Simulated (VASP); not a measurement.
A run of VASP 6.6.1 is set up as follows.

INCAR

```
ALGO = Normal ; EDIFF = 1E-6
ENCUT = 520 ; GGA = PE
GGA_COMPAT = F ; ISIF = 2
ISMEAR = -1 ; ISPIN = 2
LASPH = T ; LCHARG = F
LMAXMIX = 4 ; LORBIT = 11
LREAL = Auto ; LWAVE = F
MAGMOM = 0 0 0 0 0 0 0 -0.01 -0.02 -0.01 -0.02 0 0 0 0 0.11 0.12 0.01 0.18 0.08 0 0.08 0.16 0.01 0.15 0.12 0 0.01 0.01 0.01 0 0 0 0.01 0 0.01 0 0 0 ; NBANDS = 184
NELECT = 311.0 ; NELM = 200
NUPDOWN = 1.0 ; PREC = Accurate
SIGMA = 0.01
```

File KPOINTS:

```
k-points
0
Gamma
  1 1 1
```

Contents of POSCAR:

```
Sr7Ti8O24
1.0
    7.8730892700      0.0000000000      0.0000000000
    0.0000000000      7.8730892700      0.0000000000
    0.0000000000      0.0000000000      7.8730892700
Sr Ti O
7 8 24
Direct
    0.0053563472      0.0053145593      0.0211904113
   -0.0192573709      0.0112659716      0.5028121572
   -0.0072620795      0.5008735281      0.0298749312
   -0.4484860871      0.5119309412      0.5249935392
    0.4596902024      0.0004470926      0.0019082725
    0.4920937471      0.0015032219      0.5313709595
    0.4852186821      0.5084523829     -0.0014348878
    0.2401770049      0.2688084597      0.2772097362
    0.2232718238      0.2738875333      0.7474349392
    0.2365776554      0.7490424404      0.2807134435
    0.2142391560      0.7463351168      0.7463433728
    0.7272512484      0.2598318055      0.2610298105
    0.7465427862      0.2607501236      0.7795554946
    0.7316664149      0.7687025756      0.2608331913
    0.7552515659      0.7693212654      0.7799402229
    0.2565577413     -0.0104572674      0.2489285886
    0.2297530154      0.2425794926     -0.0184758479
    0.0131151822      0.2402144743      0.2637701579
    0.2315247468     -0.0115089512      0.7325391345
    0.2945434658      0.2440729343      0.4986387002
    0.0019773687      0.2706111828      0.7071289057
    0.2638969188      0.4983149391      0.2289496458
    0.2231812621      0.7440066788     -0.0175811546
    0.0087042072      0.7471166398      0.2741418173
    0.2943111554      0.4984456375      0.7451743272
    0.3080221647      0.7396894409      0.4986710890
   -0.0015207499      0.7148514144      0.6955443806
    0.7621404755     -0.0011629488      0.2280842930
    0.7977936976      0.2427565514      0.0016450976
    0.5011558824      0.2400379235      0.2070469347
    0.8005062287     -0.0023337726      0.7529106805
    0.7244442181      0.2292756932      0.4887460142
    0.5189683312      0.2151535365      0.7717255313
    0.7445313776      0.4950398587      0.2371205172
    0.8098345873      0.7476172057      0.0003326521
    0.5081833652      0.7496138806      0.2003672187
    0.7355380844      0.4942201043      0.7699924124
    0.7217622975      0.7716796789      0.4893023396
    0.5246297684      0.7714864892      0.7779227175
```

Potentials or basis: VASP PAW PBE potentials, release 64 (Sr_sv, Ti_sv, O).

Run with:

```sh
$ cat potpaw_PBE.64/Sr_sv/POTCAR potpaw_PBE.64/Ti_sv/POTCAR potpaw_PBE.64/O/POTCAR > POTCAR
$ mpirun -np 1 vasp_gam > vasp.out
```

Predict the largest force.

1.139 eV/Å.

Forces on the atoms (eV/Å):
```
Sr  -0.002 -0.009 -0.068
Sr   0.049 -0.032  0.031
Sr   0.075  0.001 -0.017
Sr  -1.137 -0.046 -0.064
Sr   0.121  0.003 -0.008
Sr   0.048  0.001 -0.016
Sr   0.054 -0.019  0.021
Ti   0.043 -0.027 -0.080
Ti   0.138 -0.110  0.009
Ti   0.060 -0.005 -0.106
Ti   0.168  0.002 -0.012
Ti   0.159  0.029  0.010
Ti   0.087  0.017 -0.171
Ti   0.106 -0.105  0.025
Ti   0.034 -0.101 -0.181
O    0.038  0.064  0.014
O    0.068  0.010  0.087
O   -0.097 -0.014  0.012
O    0.057  0.081 -0.004
O    0.076  0.072  0.049
O   -0.020 -0.078  0.032
O    0.042  0.028  0.029
O    0.037  0.013  0.111
O   -0.070  0.029 -0.027
O    0.047  0.036 -0.038
O    0.069 -0.044  0.056
O    0.002  0.065  0.037
O    0.007  0.009  0.045
O   -0.018  0.065  0.025
O    0.019  0.024  0.053
O   -0.094 -0.001 -0.021
O    0.024  0.062  0.152
O   -0.067  0.056 -0.027
O    0.006  0.098  0.061
O   -0.045 -0.046  0.042
O   -0.012 -0.019  0.058
O    0.011  0.124 -0.242
O    0.016 -0.172  0.143
O   -0.099 -0.061 -0.021
```

Caveat: the k points lie up to 0.80 Å⁻¹ apart; the cell carries a net charge on a neutralising background, which shifts energy and pressure; the total moment is fixed, so each spin has its own Fermi level and the state may be an excited one.

The PBE single point behind this (39 atoms in its input) took 4.6 min (wall time) on one MPI rank of virtual AMD Turin. The host was shared with other jobs.
